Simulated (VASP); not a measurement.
Input of a VASP 6.6.1 run:

The input INCAR:

```
PREC     = Accurate       # precision mode
ENCUT    = 600            # plane-wave cutoff, eV
EDIFF    = 1E-6           # SCF threshold, eV
ISMEAR   = 0              # smearing method
SIGMA    = 0.05           # smearing width, eV
LREAL    = False          # projectors in reciprocal space
LASPH    = True           # aspherical terms in the spheres
NELM     = 200            # most SCF steps
ALGO     = Normal         # electronic algorithm
ISIF     = 2              # what is computed and relaxed
LWAVE    = False          # write WAVECAR
LCHARG   = False          # write CHGCAR
ISPIN    = 2              # spin polarisation
MAGMOM   = 7.44 0         # initial moments
LORBIT   = 11             # projections on sites
LMAXMIX  = 6              # l up to which the mixer works
LDAU     = True           # DFT+U
LDAUTYPE = 2            
LDAUL    = 3 -1           # shell
LDAUU    = 6 0            # U, eV
LDAUJ    = 0 0          
LDAUPRINT= 1            
GGA      = PE             # functional
ISYM     = 0            
NBANDS   = 22             # bands
GGA_COMPAT= False
```

The input KPOINTS:

```
regular mesh
0
Gamma
  4 4 6
```

File POSCAR:

```
EuO
1.0
    3.6598011195      0.0000000000      0.0000000000
    0.0000000000      3.6598011195      0.0000000000
    1.8299005597      1.8299005597      2.5878701894
Eu O
1 1
Direct
    0.5000000000      0.5000000000      0.0000000000
    0.0000000000      0.0000000000      0.0000000000
```

Potentials or basis: VASP PAW PBE potentials, release 64 (Eu, O).

The run is started by

```bash
$ cat potpaw_PBE.64/Eu/POTCAR potpaw_PBE.64/O/POTCAR > POTCAR
$ mpirun -np 1 vasp_std > vasp.out
```

Task: What does it give for the pressure?

Result: -0.3 GPa.

Task: What does it give for the site moments?

Result: Eu +6.73; O -0.09 μB.

Task: Predict the net moment.

Result: 7.00 μB per cell.

Eigenvalues of the final occupation matrices:
```tsv
site	spin	trace	eigenvalues
site 1 f	1	6.81	0.96 0.97 0.97 0.97 0.98 0.98 0.98
site 1 f	2	0.02	0.00 0.00 0.00 0.00 0.00 0.00 0.00
```

Caveat: the k points lie up to 0.44 Å⁻¹ apart; spin-orbit coupling is left out, which moves the levels of the heavy elements; a cell with one magnetic atom can't hold antiferromagnetic order, which such compounds often take. The state reached can hang on the start; a lower one may exist.

Timing: the PBE+U single point behind this (2 atoms in its input) took 2.9 min on one MPI rank of virtual AMD Turin. The host was shared with other jobs.
